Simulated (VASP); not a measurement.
# Hf (P6/mmm) in VASP: a series of runs, part 2 of 2

VASP 6.6.1. The steps go on from the part before.

## 3. Single point, PBE

This run uses another cell than the first one, of 26.34 Å³/atom.

Contents of INCAR:

```
  ALGO = Normal
  EDIFF = 1E-6
  ENCUT = 520
  GGA = PE
  ISIF = 2
  ISMEAR = 0
  LASPH = True
  LCHARG = False
  LREAL = False
  LWAVE = False
  NBANDS = 17
  NELM = 60
  PREC = Accurate
  SIGMA = 0.1
```

Contents of KPOINTS:

```
k-points
0
Gamma
  6 6 4
```

Contents of POSCAR:

```
Hf
1.0
    2.9877205800      0.0000000000      0.0000000000
   -1.4938602900      2.5874419200      0.0000000000
    0.0000000000      0.0000000000      6.8147392600
Hf
2
Direct
    0.0000000000      0.0000000000      0.7336134300
    0.0000000000      0.0000000000      0.2663865700
```

Potentials or basis: VASP PAW PBE potentials, release 64 (Hf_pv).

The run is started by

```bash
$ cat potpaw_PBE.64/Hf_pv/POTCAR > POTCAR
$ mpirun -np 1 vasp_std > vasp.out
```

OUTCAR:

```text
EDIFF = 1E-6
   ENCUT = 520
   GGA = PE
   ISIF = 2
   ISMEAR = 0
   LASPH = True
   LREAL = False
   NELM = 60
   PREC = Accurate

 ion  position               nearest neighbor table
   1  0.000  0.000  0.734-   2 3.18   2 3.63
   2  0.000  0.000  0.266-   1 3.18   1 3.63

  LATTYP: Found a hexagonal cell.
 ALAT       =     2.9877205800
 C/A-ratio  =     2.2809158613

  Lattice vectors:

 A1 = (   2.9877205800,   0.0000000000,   0.0000000000)
 A2 = (  -1.4938602900,   2.5874419200,   0.0000000000)
 A3 = (   0.0000000000,   0.0000000000,   6.8147392600)

Analysis of symmetry for initial positions (statically):
=====================================================================
 Subroutine PRICEL returns:
 Original cell was already a primitive cell.

 Routine SETGRP: Setting up the symmetry group for a
 hexagonal supercell.

 Subroutine GETGRP returns: Found 24 space group operations
 (whereof 24 operations were pure point group operations)
 out of a pool of 24 trial point group operations.

The static configuration has the point symmetry D_6h.

Analysis of symmetry for dynamics (positions and initial velocities):
=====================================================================
 Subroutine PRICEL returns:
 Original cell was already a primitive cell.

 Routine SETGRP: Setting up the symmetry group for a
 hexagonal supercell.

 Subroutine GETGRP returns: Found 24 space group operations
 (whereof 24 operations were pure point group operations)
 out of a pool of 24 trial point group operations.

The dynamic configuration has the point symmetry D_6h.

 Subroutine INISYM returns: Found 24 space group operations
 (whereof 24 operations are pure point group operations),
 and found     1 'primitive' translations

----------------------------------------------------------------------------------------

                                     Primitive cell

  volume of cell :      52.6817
[... 102 lines left out ...]
   IALGO  =     38    algorithm
   IMIX   =      4    mixing-type and parameters
     AMIX     =   0.40;   BMIX     =  1.00
     AMIX_MAG =   1.60;   BMIX_MAG =  1.00
  volume/ion in A,a.u.               =      26.34       177.76
  Fermi-wavevector in a.u.,A,eV,Ry     =   1.185400  2.240081 19.118538  1.405173
  Thomas-Fermi vector in A             =   2.321594
   LORBIT       =      0    0 simple, 1 ext, 2 COOP (PROOUT), +10 PAW based schemes
   GGA     = PE    functional components
   LHFCALC =     F    Hartree Fock is set to
   AEXX    =    0.0000 exact exchange contribution
   IVDW    =     0    specifies the selected vdW correction
   LEPSILON=     F    determine dielectric tensor
   LRPA    =     F    only Hartree local field effects (RPA)
 non-spin polarized calculation
 Gauss-broadening in eV      SIGMA  =   0.10
  energy-cutoff  :      520.00
  volume of cell :       52.68
 maximum number of plane-waves:      1453
 NGX is ok and might be reduce to    24
   NGX = 11   NGY = 11   NGZ = 25

 number of electron      19.9999998 magnetization

 Free energy of the ion-electron system (eV)
  ---------------------------------------------------
  ext. energy  EPLUGINS =         0.00000000
  ---------------------------------------------------
  free energy    TOTEN  =       -18.42507541 eV

  energy without entropy =      -18.41316620  energy(sigma->0) =      -18.41912081

 E-fermi :   3.4231     XC(G=0): -10.4426

 val. band max:        3.4220615019   @ k =   0.1667   0.1667   0.0000
 cond. band min:       3.4807017328   @ k =   0.3333   0.3333   0.0000
 fundamental gap:      0.0586402309
 Fermi energy:         3.4231073435

 k-point     1 :       0.0000    0.0000    0.0000
  band No.  band energies     occupation
      1     -27.4210      2.00000
      2     -27.1585      2.00000
      3     -26.6067      2.00000
      4     -26.6067      2.00000
      5     -26.5894      2.00000
      6     -26.5894      2.00000
[... 397 lines left out ...]
      4     -27.3094      2.00000
      5     -27.1876      2.00000
      6     -27.0478      2.00000
[... 9 lines left out ...]
     16       5.8149      0.00000
     17      10.9125      0.00000

------------------------ aborting loop because EDIFF is reached ----------------------------------------

  FORCE on cell =-STRESS in cart. coord.  units (eV):
  Direction    XX          YY          ZZ          XY          YZ          ZX
  --------------------------------------------------------------------------------------
  -------------------------------------------------------------------------------------
  Total        0.2741694      0.2741694     -5.1490043     -0.0000000     -0.0000000      0.0000000
  in kB        8.3381515      8.3381515   -156.5935997     -0.0000000     -0.0000000      0.0000000
  external PRESSURE =     -46.6390989 kB  Pullay stress =       0.0000000 kB

 VOLUME and BASIS-vectors are now :
 -----------------------------------------------------------------------------
  energy-cutoff  :      520.00
  volume of cell :       52.68
      direct lattice vectors                 reciprocal lattice vectors
     2.987720580  0.000000000  0.000000000     0.334703321  0.193241053  0.000000000
    -1.493860290  2.587441920  0.000000000     0.000000000  0.386482105  0.000000000
     0.000000000  0.000000000  6.814739260     0.000000000  0.000000000  0.146740757

 POSITION                                       TOTAL-FORCE (eV/Angst)
 -----------------------------------------------------------------------------------
      0.00000      0.00000      4.99938         0.000000     -0.000000      0.447526
      0.00000      0.00000      1.81536        -0.000000      0.000000     -0.447526
 -----------------------------------------------------------------------------------
    total drift:                                0.000000      0.000000      0.000000

  FREE ENERGIE OF THE ION-ELECTRON SYSTEM (eV)
  ---------------------------------------------------
  free  energy   TOTEN  =       -18.4250754130 eV

  energy  without entropy=      -18.4131661995  energy(sigma->0) =      -18.41912081
```

Wall time 7.5 s (1 thread of Intel Xeon 6975P-C (Granite Rapids), shared host); peak memory 0.18 GiB.

Results:

```
Free energy   : -18.4251 eV
Pressure      : -4.7 GPa
Largest force : 0.448 eV/Å
```

Forces on the atoms (eV/Å):
```
Hf   0.000  0.000  0.448
Hf   0.000  0.000 -0.448
```

Levels at points of the mesh, in eV from the Fermi level:
```csv
k point,band 7,band 8,band 9,band 10,band 11,band 12,band 13,band 14
"(0.00, 0.00, 0.00)",-6.39,-4.37,-1.40,-1.02,1.77,1.77,2.05,2.05
"(0.50, 0.00, 0.00)",-2.98,-2.13,-2.11,-0.01,1.12,1.22,3.16,4.44
"(0.00, 0.00, 0.50)",-5.73,-5.28,-1.11,-1.03,1.84,1.84,1.97,1.97
"(0.50, 0.00, 0.50)",-2.67,-2.39,-1.53,-0.82,1.03,1.82,3.24,3.57
```

Caveat: the k points lie up to 0.40 Å⁻¹ apart; spin-orbit coupling is left out, which moves the levels of the heavy elements.
